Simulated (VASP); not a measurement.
# Si (Fd-3m) in VASP: notebook

The runs below take Si through relaxation of cell and atoms, single point, with LDA.

Program: VASP 6.6.1. These are calculated values, not measurements. Logs are shortened: lines on timing, memory, paths and dates and some standing lists are left out, and cuts for length are marked.

## (1) The cell of the first run

Symmetry: Fd-3m, No. 227, cubic system. The conventional cell has a = 5.427 Å, b = 5.427 Å, c = 5.427 Å, α = 90.00°, β = 90.00°, γ = 90.00°. Si (site symmetry -43m) has 4 Si at 2.35 Å within 3.1 Å.

## (2) Relaxation of cell and atoms, LDA

File INCAR:

```
SYSTEM = Si
PREC = Accurate ; ENCUT = 500
EDIFF = 1E-7 ; ISMEAR = 0
SIGMA = 0.02 ; LREAL = .FALSE.
LASPH = .TRUE. ; NELM = 120
ALGO = Normal ; ISIF = 3
LWAVE = .FALSE. ; LCHARG = .FALSE.
IBRION = 2 ; NSW = 100
EDIFFG = -0.002 ; GGA_COMPAT = .FALSE.
NELMIN = 4
```

File KPOINTS:

```
Automatic mesh
0
G
  12 12 12
  0 0 0
```

File POSCAR:

```
Si
1.0
    0.0000000000      2.7135600000      2.7135600000
    2.7135600000      0.0000000000      2.7135600000
    2.7135600000      2.7135600000      0.0000000000
Si
2
Direct
    0.7500000000      0.7500000000      0.7500000000
    0.5000000000      0.5000000000      0.5000000000
```

Potentials or basis: VASP PAW LDA potentials, release 64 (Si).

On the command line:

```
> cat potpaw_LDA.64/Si/POTCAR > POTCAR
> mpirun -np 1 vasp_std > vasp.out
```

OUTCAR:

```text
SYSTEM = Si
   PREC = Accurate
   ENCUT = 500
   EDIFF = 1E-7
   ISMEAR = 0
   LREAL = .FALSE.
   LASPH = .TRUE.
   NELM = 120
   ISIF = 3
   IBRION = 2
   NSW = 100
   EDIFFG = -0.002
   NELMIN = 4

 ion  position               nearest neighbor table
   1  0.750  0.750  0.750-   2 2.35   2 2.35   2 2.35   2 2.35
   2  0.500  0.500  0.500-   1 2.35   1 2.35   1 2.35   1 2.35

  LATTYP: Found a face centered cubic cell.
 ALAT       =     5.4271200000

  Lattice vectors:

 A1 = (   0.0000000000,   2.7135600000,   2.7135600000)
 A2 = (   2.7135600000,   0.0000000000,   2.7135600000)
 A3 = (   2.7135600000,   2.7135600000,   0.0000000000)

Analysis of symmetry for initial positions (statically):
=====================================================================
 Subroutine PRICEL returns:
 Original cell was already a primitive cell.

 Routine SETGRP: Setting up the symmetry group for a
 face centered cubic supercell.

 Subroutine GETGRP returns: Found 48 space group operations
 (whereof 24 operations were pure point group operations)
 out of a pool of 48 trial point group operations.

The static configuration has the point symmetry T_d .
 The point group associated with its full space group is O_h .

Analysis of symmetry for dynamics (positions and initial velocities):
=====================================================================
 Subroutine PRICEL returns:
 Original cell was already a primitive cell.

 Routine SETGRP: Setting up the symmetry group for a
 face centered cubic supercell.

 Subroutine GETGRP returns: Found 48 space group operations
 (whereof 24 operations were pure point group operations)
 out of a pool of 48 trial point group operations.

The dynamic configuration has the point symmetry T_d .
 The point group associated with its full space group is O_h .

 Subroutine INISYM returns: Found 48 space group operations
 (whereof 24 operations are pure point group operations),
 and found     1 'primitive' translations

----------------------------------------------------------------------------------------

                                     Primitive cell

  volume of cell :      39.9621

  direct lattice vectors                    reciprocal lattice vectors
     0.000000000  2.713560000  2.713560000    -0.184259792  0.184259792  0.184259792
     2.713560000  0.000000000  2.713560000     0.184259792 -0.184259792  0.184259792
     2.713560000  2.713560000  0.000000000     0.184259792  0.184259792 -0.184259792

[... 99 lines left out ...]
   EFERMI_NEDOS =   21; number of points for ismear=-14 and -15
   IALGO  =     38    algorithm
   IMIX   =      4    mixing-type and parameters
     AMIX     =   0.40;   BMIX     =  1.00
     AMIX_MAG =   1.60;   BMIX_MAG =  1.00
  volume/ion in A,a.u.               =      19.98       134.84
  Fermi-wavevector in a.u.,A,eV,Ry     =   0.957684  1.809760 12.478691  0.917158
  Thomas-Fermi vector in A             =   2.086724
   LORBIT       =      0    0 simple, 1 ext, 2 COOP (PROOUT), +10 PAW based schemes
   GGA     = CA    functional components
   LHFCALC =     F    Hartree Fock is set to
   AEXX    =    0.0000 exact exchange contribution
   IVDW    =     0    specifies the selected vdW correction
   LEPSILON=     F    determine dielectric tensor
   LRPA    =     F    only Hartree local field effects (RPA)
 conjugate gradient relaxation of ions
 non-spin polarized calculation
 Gauss-broadening in eV      SIGMA  =   0.02
  energy-cutoff  :      500.00
  volume of cell :       39.96
 maximum number of plane-waves:      1036
   NGX = 13   NGY = 13   NGZ = 13

--------------------------------------- Ionic step        1  -------------------------------------------

 number of electron       8.0000001 magnetization

 Free energy of the ion-electron system (eV)
  ---------------------------------------------------
  ext. energy  EPLUGINS =         0.00000000
  ---------------------------------------------------
  free energy    TOTEN  =       -11.91761911 eV

  energy without entropy =      -11.91761911  energy(sigma->0) =      -11.91761911

------------------------ aborting loop because EDIFF is reached ----------------------------------------

  FORCE on cell =-STRESS in cart. coord.  units (eV):
  Direction    XX          YY          ZZ          XY          YZ          ZX
  --------------------------------------------------------------------------------------
  -------------------------------------------------------------------------------------
  Total       -0.3156700     -0.3156700     -0.3156700     -0.0000000      0.0000000     -0.0000000
  in kB      -12.6559758    -12.6559758    -12.6559758     -0.0000000      0.0000000     -0.0000000
  external PRESSURE =     -12.6559758 kB  Pullay stress =       0.0000000 kB
[... 59 lines left out ...]
--------------------------------------- Ionic step        3  -------------------------------------------

 number of electron       8.0000001 magnetization

 Free energy of the ion-electron system (eV)
  ---------------------------------------------------
  ext. energy  EPLUGINS =         0.00000000
  ---------------------------------------------------
  free energy    TOTEN  =       -11.91975870 eV

  energy without entropy =      -11.91975870  energy(sigma->0) =      -11.91975870

 E-fermi :   6.0138     XC(G=0):  -9.6639

 val. band max:        5.9282637396   @ k =   0.0000   0.0000   0.0000
 cond. band min:       6.3711097026   @ k =   0.4167   0.4167   0.0000
 fundamental gap:      0.4428459631
 Fermi energy:         6.0138226261

 k-point     1 :       0.0000    0.0000    0.0000
  band No.  band energies     occupation
      1      -6.1350      2.00000
      2       5.9283      2.00000
      3       5.9283      2.00000
      4       5.9283      2.00000
      5       8.4590      0.00000
      6       8.4590      0.00000
      7       8.4590      0.00000
      8       9.3150      0.00000
[... 243 lines left out ...]
 k-point    24 :      -0.4167    0.1667    0.0000
  band No.  band energies     occupation
      1      -3.4818      2.00000
      2      -0.9145      2.00000
      3       2.8840      2.00000
      4       4.3162      2.00000
      5       8.0364      0.00000
      6       9.9460      0.00000
      7      10.2852      0.00000
      8      13.8599      0.00000

 [... further k-points ...]

------------------------ aborting loop because EDIFF is reached ----------------------------------------

  FORCE on cell =-STRESS in cart. coord.  units (eV):
  Direction    XX          YY          ZZ          XY          YZ          ZX
  --------------------------------------------------------------------------------------
  -------------------------------------------------------------------------------------
  Total       -0.0001386     -0.0001386     -0.0001386     -0.0000000      0.0000000     -0.0000000
  in kB       -0.0056334     -0.0056334     -0.0056334     -0.0000000      0.0000000     -0.0000000
  external PRESSURE =      -0.0056334 kB  Pullay stress =       0.0000000 kB
[... 17 lines left out ...]
  FREE ENERGIE OF THE ION-ELECTRON SYSTEM (eV)
  ---------------------------------------------------
  free  energy   TOTEN  =       -11.9197586963 eV

  energy  without entropy=      -11.9197586963  energy(sigma->0) =      -11.91975870

 reached required accuracy - stopping structural energy minimisation
```

OSZICAR:

```text
N       E                     dE             d eps       ncg     rms          rms(c)
DAV:   1     0.750308133474E+01    0.75031E+01   -0.34219E+03  1152   0.795E+02
DAV:   2    -0.119277417635E+02   -0.19431E+02   -0.19052E+02  1824   0.852E+01
DAV:   3    -0.121785261461E+02   -0.25078E+00   -0.25078E+00  1448   0.127E+01
[... 19 lines left out ...]
DAV:   2    -0.119199467587E+02    0.40072E-03   -0.40499E-04  1496   0.137E-01    0.828E-02
DAV:   3    -0.119197602788E+02    0.18648E-03   -0.45390E-04  1384   0.107E-01    0.206E-02
DAV:   4    -0.119197597325E+02    0.54630E-06   -0.43785E-06  1584   0.189E-02    0.176E-02
DAV:   5    -0.119197586977E+02    0.10348E-05   -0.26870E-07  1408   0.405E-03    0.113E-03
DAV:   6    -0.119197586963E+02    0.13794E-08   -0.64375E-09   776   0.719E-04
   3 F= -.11919759E+02 E0= -.11919759E+02  d E =-.213958E-02
```

Run time: 26 s. Hardware: 1 thread of Intel Xeon (Emerald Rapids), shared host; peak memory 0.14 GiB.

Results:

```
Free energy                           : -11.9198 eV
Relaxed volume                        : 19.71 Å³/atom
Relaxed cell                          : a = 3.820 Å, b = 3.820 Å, c = 3.820 Å, α = 60.00°, β = 60.00°, γ = 60.00°
Space group after relaxing (to 0.1 Å) : Fd-3m (No. 227)
Energy gained by relaxing             : 1.1 meV/atom
Ionic steps                           : 3
Pressure after relaxing               : 0.0 GPa
Band gap on the k mesh                : 0.44 eV (least direct gap 2.53 eV)
```

Step by step:
```tsv
step	energy change (eV)	largest force (eV/Å)	pressure (GPa)	volume (Å³)
1	0.0000	0.0000	-1.27	39.96
2	-0.0011	0.0000	0.93	39.06
3	-0.0021	0.0000	0.00	39.43
```

Final structure:
```
Si
1.0
     0.00000    2.70140    2.70140
     2.70140    0.00000    2.70140
     2.70140    2.70140    0.00000
Si
2
Direct
  0.75000 0.75000 0.75000
  0.50000 0.50000 0.50000
```

A k mesh can miss the band edges. LDA usually gives volumes a few per cent too small.

## (3) Single point, LDA (20.89 Å³/atom)

This run uses another cell than the first one, of 20.89 Å³/atom.

File INCAR:

```
PREC = Accurate
ENCUT = 500
EDIFF = 1E-6
ISMEAR = 0
SIGMA = 0.02
LREAL = False
LASPH = True
NELM = 120
ALGO = Normal
ISIF = 2
LWAVE = False
LCHARG = False
NBANDS = 11
GGA_COMPAT = False
```

File KPOINTS:

```
Automatic mesh
0
Gamma
  12 12 12
```

File POSCAR:

```
Si
1.0
    0.0000000000      2.7539580985      2.7539580985
    2.7539580985      0.0000000000      2.7539580985
    2.7539580985      2.7539580985      0.0000000000
Si
2
Direct
    0.7500000000      0.7500000000      0.7500000000
    0.5000000000      0.5000000000      0.5000000000
```

Potentials or basis: VASP PAW LDA potentials, release 64 (Si).

On the command line:

```
> cat potpaw_LDA.64/Si/POTCAR > POTCAR
> mpirun -np 1 vasp_std > vasp.out
```

It took 25 s on 1 thread of Intel Xeon 8481C, shared host; peak memory 0.14 GiB.

The run converged. Its results:

| Item | Value |
| --- | --- |
| Free energy | -11.8819 eV |
| Pressure | -4.9 GPa |
| Band gap on the k mesh | 0.54 eV (least direct gap 2.44 eV) |

Levels at points of the mesh, in eV from the valence-band top:
| k point | band 1 | band 2 | band 3 | band 4 | band 5 | band 6 | band 7 | band 8 | band 9 |
| --- | --- | --- | --- | --- | --- | --- | --- | --- | --- |
| (0.00, 0.00, 0.00) | -11.67 | 0.00 | 0.00 | 0.00 | 2.50 | 2.50 | 2.50 | 2.73 | 7.50 |
| (0.50, 0.00, 0.00) | -9.44 | -6.80 | -1.16 | -1.16 | 1.28 | 3.31 | 3.31 | 7.45 | 10.41 |
| (0.50, 0.50, 0.00) | -7.68 | -7.68 | -2.74 | -2.74 | 0.68 | 0.68 | 9.62 | 9.62 | 10.79 |

Caveat: the cell stands under tension.

## (4) Single point, LDA (18.52 Å³/atom)

This run uses another cell than the first one, of 18.52 Å³/atom.

File INCAR:

```
ALGO = Normal
EDIFF = 1E-6
ENCUT = 500
GGA = CA
GGA_COMPAT = F
ISIF = 2
ISMEAR = 0
LASPH = T
LCHARG = T
LELF = T
LREAL = F
LVHAR = T
LWAVE = F
NBANDS = 11
NELM = 120
PREC = Accurate
SIGMA = 0.02
```

File KPOINTS:

```
k-points
0
Gamma
  12 12 12
```

File POSCAR:

```
Si
1.0
    0.0000000000      2.6458465781      2.6458465781
    2.6458465781      0.0000000000      2.6458465781
    2.6458465781      2.6458465781      0.0000000000
Si
2
Direct
    0.7500000000      0.7500000000      0.7500000000
    0.5000000000      0.5000000000      0.5000000000
```

On the command line:

```
> cat potpaw_LDA.64/Si/POTCAR > POTCAR
> mpirun -np 1 vasp_std > vasp.out
```

Run time: 15 s. Hardware: 1 thread of Intel Xeon 8481C, shared host; peak memory 0.15 GiB.

Results (log left out):

```yaml
Free_energy: -11.8710 eV
Pressure: 6.9 GPa
Band_gap_on_the_k_mesh: 0.33 eV (least direct gap 2.55 eV)
```

Levels at points of the mesh, in eV from the valence-band top:
| k point | band 1 | band 2 | band 3 | band 4 | band 5 | band 6 | band 7 | band 8 | band 9 |
| --- | --- | --- | --- | --- | --- | --- | --- | --- | --- |
| (0.00, 0.00, 0.00) | -12.51 | 0.00 | 0.00 | 0.00 | 2.55 | 2.55 | 2.55 | 4.12 | 7.76 |
| (0.50, 0.00, 0.00) | -9.96 | -7.37 | -1.26 | -1.26 | 1.71 | 3.25 | 3.25 | 7.62 | 10.72 |
| (0.50, 0.50, 0.00) | -8.07 | -8.07 | -3.06 | -3.06 | 0.45 | 0.45 | 10.65 | 10.65 | 11.17 |

Caveat: the cell stands under pressure. A k mesh can miss the band edges.

## (5) The runs side by side

| task | cell | gap on the mesh (eV) | pressure (GPa) |
| --- | --- | --- | --- |
| relaxation of cell and atoms | relaxed from a = 3.838 Å, angles 60.0°, 2 atoms | 0.44 | 0.0 |
| single point | a = 3.895 Å, angles 60.0°, 2 atoms | 0.54 | -4.9 |
| single point | a = 3.742 Å, angles 60.0°, 2 atoms | 0.33 | 6.9 |

Alike in all rows: level LDA; potentials or basis VASP PAW LDA potentials, release 64 (Si); no spin polarisation; k mesh 12 × 12 × 12; cutoff (eV) 500; smearing gaussian 0.02 eV.

Caveats: the cell stands under tension (at least some runs); the cell stands under pressure (at least some runs).

Absolute energies hang on the potentials; compare differences alone.
